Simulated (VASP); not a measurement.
Set up this calculation in VASP 6.6.1, as the native input.

```yaml
Task: single point
Functional: r2SCAN
Potentials_or_basis: VASP PAW PBE potentials, release 64 (Hg)
Cutoff: 520 eV
k_mesh: 12 × 12 × 12
Occupations: gaussian, width 0.1 eV
Spin: no spin polarisation
Dipole_correction: no
Further_INCAR_settings: ALGO = Normal; EDIFF = 1e-06; NBANDS = 12
```

Hg:

```
Hg
1.0
     1.96085    1.13210    2.02211
    -1.96085    1.13210    2.02211
     0.00000   -2.26419    2.02211
Hg
1
Direct
  0.00000 0.00000 0.00000
```

These files were run (other wordings do the same):

POSCAR

```
Hg
1.0
    1.9608464018      1.1320951979      2.0221143497
   -1.9608464018      1.1320951979      2.0221143497
    0.0000000000     -2.2641903958      2.0221143497
Hg
1
Direct
    0.0000000000      0.0000000000      0.0000000000
```

INCAR.step1

```
PREC = Accurate
ENCUT = 520
ISMEAR = 0
SIGMA = 0.1
LREAL = F
LASPH = T
NELM = 100
NBANDS = 12
GGA = PE
ALGO = Normal
EDIFF = 1E-4
LWAVE = T
LCHARG = F
```

INCAR.step2

```
PREC = Accurate
ENCUT = 520
EDIFF = 1E-6
ISMEAR = 0
SIGMA = 0.1
LREAL = F
LASPH = T
NELM = 100
ALGO = Normal
ISIF = 2
LWAVE = F
LCHARG = T
METAGGA = R2SCAN
LMIXTAU = T
LELF = T
LVHAR = T
NBANDS = 12
ISTART = 1
```

KPOINTS

```
regular mesh
0
Gamma
  12 12 12
```

Potentials or basis: VASP PAW PBE potentials, release 64 (Hg).

Launch:

```sh
$ cat potpaw_PBE.64/Hg/POTCAR > POTCAR
$ cp INCAR.step1 INCAR
$ mpirun -np 1 vasp_std > vasp.out
$ cp INCAR.step2 INCAR
$ mpirun -np 1 vasp_std > vasp.out
```

Results of the run:

The pressure is 0.4 GPa and the band gap on the k mesh is zero (bands 6 and 7 overlap by 4.12 eV).

Caveat: the PAW data sets were made with another functional, which shifts forces and pressure a little; spin-orbit coupling is left out, which moves the levels of the heavy elements.

Wall time 2.8 min on 1 thread of Intel Xeon 8259CL (shared host), peak memory 0.19 GiB.
